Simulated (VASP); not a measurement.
Set up this calculation in VASP 6.6.1, as the native input.

```yaml
Task: single point
Functional: r2SCAN
Potentials_or_basis: VASP PAW PBE potentials, release 64 (Si, Ge_d)
Cutoff: 520 eV
k_mesh: 4 × 4 × 4
Occupations: fermi-dirac, width 0.026 eV
Spin: no spin polarisation
Dipole_correction: no
Further_INCAR_settings: ALGO = Normal; EDIFF = 1e-07; NBANDS = 26
```

SiGe:

```
Si Ge
1.0
     1.96200    1.13276    6.40034
    -1.96200    1.13276    6.40034
     0.00000   -2.26552    6.40034
Si Ge
2 2
Cartesian
  0.0202 0.0654 8.4707
  0.0181 -0.0001 10.7878
  -0.0028 -0.0255 17.9728
  -0.0120 0.0002 1.2060
```

One way to write it, as run:

POSCAR

```
SiGe
1.0
    1.9620006346      1.1327615945      6.4003360102
   -1.9620006346      1.1327615945      6.4003360102
    0.0000000000     -2.2655231891      6.4003360102
Si Ge
2 2
Direct
    0.4559330327      0.4456292643      0.4219079062
    0.5664304988      0.5571909504      0.5618769344
    0.9315771090      0.9329960688      0.9435281423
    0.0597753177      0.0659134401      0.0627419743
```

INCAR.step1

```
SYSTEM = SiGe
PREC = Accurate ; ENCUT = 520
ISMEAR = -1 ; SIGMA = 0.026
LREAL = .False. ; LASPH = .True.
NELM = 80 ; NBANDS = 26
GGA = PE ; ALGO = Normal
EDIFF = 1E-4 ; LWAVE = .True.
LCHARG = .False.
```

INCAR.step2

```
SYSTEM = SiGe
PREC = Accurate ; ENCUT = 520
EDIFF = 1E-7 ; ISMEAR = -1
SIGMA = 0.026 ; LREAL = .False.
LASPH = .True. ; NELM = 80
ALGO = Normal ; ISIF = 2
LWAVE = .False. ; LCHARG = .True.
METAGGA = R2SCAN ; LMIXTAU = .True.
LELF = .True. ; LVHAR = .True.
NBANDS = 26 ; ISTART = 1
```

KPOINTS

```
Automatic mesh
0
Gamma
  4 4 4
  0 0 0
```

Potentials or basis: VASP PAW PBE potentials, release 64 (Si, Ge_d).

Launch:

```bash
$ cat potpaw_PBE.64/Si/POTCAR potpaw_PBE.64/Ge_d/POTCAR > POTCAR
$ cp INCAR.step1 INCAR
$ mpirun -np 1 vasp_std > vasp.out
$ cp INCAR.step2 INCAR
$ mpirun -np 1 vasp_std > vasp.out
```

It gave:

The pressure is 0.2 GPa. The largest force is 1.080 eV/Å and the band gap on the k mesh is 0.32 eV, indirect (least direct gap 1.00 eV).

Caveat: the k points lie up to 0.47 Å⁻¹ apart; the PAW data sets were made with another functional, which shifts forces and pressure a little.

Wall time 7.9 min on 1 thread of Intel(R) Xeon(R) Platinum 8559C (Emerald Rapids) (shared host), peak memory 0.39 GiB.
